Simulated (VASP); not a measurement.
The system is HfO2, a slab with vacuum.

```
Hf O
1.0
     3.09594    0.00000    0.00000
    -1.54797    2.68116    0.00000
     0.00000    0.00000   29.68409
Hf O
1 2
Direct
  0.33333 0.66667 0.30319
  0.66667 0.33333 0.34204
  0.66667 0.33333 0.26435
```

Base run:

```yaml
Program: VASP 6.6.1
Functional: r2SCAN
Potentials_or_basis: VASP PAW PBE potentials, release 64 (Hf_pv, O)
Cutoff: 520 eV
k_mesh: 12 × 12 × 1
Occupations: gaussian, width 0.01 eV
Spin: no spin polarisation
```

Its results: band gap on the k mesh 2.46 eV (least direct gap 2.57 eV); largest force 0.175 eV/Å.

**Question.** The run is repeated on the same cell with these changes: functional from r2SCAN to PBE; occupations from gaussian, width 0.01 eV to fermi-dirac, width 0.02 eV. What comes out?

**Answer.** Band gap on the k mesh 2.02 eV (least direct gap 2.12 eV); largest force 0.284 eV/Å.

Caveats: spin-orbit coupling is left out, which moves the levels of the heavy elements; the PAW data sets were made with another functional, which shifts forces and pressure a little (at least some runs).

A k mesh can miss the band edges.

Wall-clock times with 3 atoms in the input: PBE single point, 1.8 min; r2SCAN single point, 5.5 min. They ran on one MPI rank of Intel Xeon Platinum 8488C (Sapphire Rapids). Launch command: `mpirun -np 1 vasp_std > vasp.out`. Each time covers all that its run computed. The hosts were shared with other jobs, which can slow a run.
